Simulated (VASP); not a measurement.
Crystal: Mn3SnN.

```
Mn Sn N
1.0
     3.87894    0.00000    0.00000
     0.00000    3.87894    0.00000
     0.00000    0.00000    3.87894
Mn Sn N
3 1 1
Cartesian
  0.0000 1.9395 1.9395
  1.9395 1.9395 0.0000
  1.9395 0.0000 1.9395
  0.0000 0.0000 0.0000
  1.9395 1.9395 1.9395
```

- Program: VASP 6.6.1
- Task: relaxation of cell and atoms
- Functional: PBEsol
- Dispersion: D3(BJ)
- Potentials or basis: VASP PAW PBE potentials, release 64 (Mn_pv, Sn_d, N)
- Cutoff: 600 eV
- k mesh: 6 × 6 × 6
- Occupations: gaussian, width 0.15 eV
- Spin: collinear spin, ferromagnetic start
- Starting moments: [4.0, 4.0, 4.0, 0.0, 0.0] μB

At the start: pressure -14.5 GPa; volume 11.67 Å³/atom.

Question: Where does the relaxation end?

Answer: Over 4 steps the energy falls by 37.6 meV/atom and the volume is 10.91 Å³/atom (-6.5 %); space group Pm-3m (No. 221, to 0.1 Å) before and after; moment 2.32 μB per cell.

The path:
```csv
step,energy change (eV),largest force (eV/Å),pressure (GPa),volume (Å³)
1,0.0000,0.0000,-14.54,58.36
2,0.2001,0.0000,29.00,49.86
3,-0.1877,0.0000,-0.43,54.62
4,-0.1878,0.0000,-0.02,54.54
```

Final structure:
```
Mn Sn N
1.0
     3.79242    0.00000    0.00000
     0.00000    3.79242    0.00000
     0.00000    0.00000    3.79242
Mn Sn N
3 1 1
Direct
  0.00000 0.50000 0.50000
  0.50000 0.50000 0.00000
  0.50000 0.00000 0.50000
  0.00000 0.00000 0.00000
  0.50000 0.50000 0.50000
```

Caveat: the PAW data sets were made with another functional, which shifts forces and pressure a little; the run started ferromagnetic, and an antiferromagnetic order may lie lower in energy.

Timing: the PBEsol+D3(BJ) cell relaxation behind this (5 atoms in its input) needed 2 min on one MPI rank of Intel Xeon 6975P-C (Granite Rapids). The command was `mpirun -np 1 vasp_std > vasp.out`. The host was shared with other jobs.
